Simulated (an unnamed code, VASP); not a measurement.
# Mo6CO: VASP beside the unnamed code

```
CELL_PARAMETERS angstrom
4.46954 0.00000 0.00000
-2.23477 3.87073 0.00000
0.00000 0.00000 22.25944
ATOMIC_POSITIONS crystal
Mo 0.66667 0.33333 0.17970
Mo 0.33333 0.66667 0.22069
Mo 0.00000 0.00000 0.26167
Mo 0.66667 0.33333 0.29901
Mo 0.33333 0.66667 0.33552
Mo 0.00000 0.00000 0.37105
C 0.16667 0.33333 0.46360
O 0.24159 0.48318 0.50873
```

Alike in both runs: task single point; functional PBE; k mesh 6 × 6 × 1; occupations gaussian, width 0.1 eV; no spin polarisation.

```csv
,VASP,unnamed code
version,VASP 6.6.1,unnamed code
potentials or method,"VASP PAW PBE potentials, release 64 (Mo_sv, C, O)","scalar-relativistic, plane waves, PAW"
plane-wave cutoff (eV),520,420
valence electrons in the cell,94,94
```

The unnamed code gave:

* gap on the k mesh at the Fermi level (eV): none
* rms of the force components (eV/Å): 0.736

Problem. Which values does VASP return?

Solution. gap on the k mesh at the Fermi level (eV): none; rms of the force components (eV/Å): 0.748.

Atom by atom the forces differ by 0.229 eV/Å (rms over components). A gap of «none» marks a metal or a gap that the smearing closes.

Noted on VASP's run: the standard files for N, O and F lose accuracy on very short bonds.

Cost of the runs:

- unnamed code: 4.1 s of wall time on 2 threads of an AMD EPYC 9R45 (Zen 5), started by `dft run input.yaml --threads 2 --pin off --max-ram 6144MiB --backend cpu --events-out ev --progress --plain --runs-dir out`.

Each run was timed once on a host shared with other jobs, which can slow it. A run may also have computed things that aren't shown. The unnamed code was a development build. These times show the scale of the cost.
